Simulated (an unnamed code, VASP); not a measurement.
## One calculation of LaPt2, two programs

```
CELL_PARAMETERS angstrom
0.00000 3.76132 3.76132
3.76132 0.00000 3.76132
3.76132 3.76132 0.00000
ATOMIC_POSITIONS crystal
Pt 0.62500 0.62500 0.62500
Pt 0.12500 0.62500 0.62500
Pt 0.62500 0.62500 0.12500
Pt 0.62500 0.12500 0.62500
La 0.00000 0.00000 0.00000
La 0.25000 0.25000 0.25000
```

Alike in both runs: task single point; functional r2SCAN; k mesh 4 × 4 × 4; occupations gaussian, width 0.0629 eV; no spin polarisation.

|  | VASP | unnamed code |
| --- | --- | --- |
| version | VASP 6.6.1 | unnamed code |
| potentials or method | VASP PAW PBE potentials, release 64 (Pt, La) | PAW plane waves |
| plane-wave cutoff (eV) | 550 | 500 |
| valence electrons in the cell | 62 | 94 |

```csv
,VASP,unnamed code,unnamed code less VASP
gap on the k mesh at the Fermi level (eV),none,none,-
pressure (GPa),23.2,23.1,-0.16
```

VASP's potentials were made for PBE, not for r2SCAN. A gap of «none» marks a metal or a gap that the smearing closes. The functional is the same, so the differences come from potentials, cutoffs and numerics. VASP's potentials hold 62 valence electrons a cell and the unnamed code's 94, so a difference there can come from the potentials and not from the codes.

The k mesh is coarse, so the values compare programs but aren't converged. Spin-orbit coupling is off throughout.

How long it took:

|  | VASP | unnamed code |
| --- | --- | --- |
| wall time | not given | 5.8 s |
| run on | 1 core | 1 thread |
| processor | Intel Xeon 8481C | Intel Xeon 6975P-C (Granite Rapids) |
| launch command | `mpirun -np 1 vasp_std > vasp.out` | `dft run input.yaml --threads 1 --pin off --max-ram 2560MiB --backend cpu --events-out ev --progress --plain --runs-dir out` |

Each time is that of a single run on a host shared with other jobs, which can slow it. A time includes anything else that the run computed. The unnamed code was a development build.
